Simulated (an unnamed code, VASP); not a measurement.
**One calculation of GaP, two programs**

```
Ga P
1.0
     6.72878    0.00434    0.00265
     5.63593    3.67598    0.00265
     5.63593    1.67752    3.27090
Ga P
2 2
Direct
  0.43577 0.43577 0.43577
  0.56423 0.56423 0.56423
  0.05783 0.05783 0.05783
  0.94217 0.94217 0.94217
```

Alike in both runs: functional PBEsol; k mesh 6 × 6 × 6; occupations gaussian, width 0.01 eV; no spin polarisation.

The unnamed code relaxed the structure, and its values are those at the end. VASP's run is a single point on that final structure, the one shown.

|  | VASP | unnamed code |
| --- | --- | --- |
| version | VASP 6.6.1 | unnamed code |
| potentials or method | VASP PAW PBE potentials, release 64 (Ga_d, P), cutoff 520 eV | plane waves, PAW |
| valence electrons in the cell | 36 | 36 |

|  | VASP | unnamed code | unnamed code less VASP |
| --- | --- | --- | --- |
| pressure (GPa) | 0.0 | 0.0 | +0.04 |
| rms of the force components (eV/Å) | 0.004 | 0.001 | -0.0029 |

VASP's potentials were made for PBE, not for PBEsol. With one functional, cell and mesh, what is left measures potentials, basis and numerics.
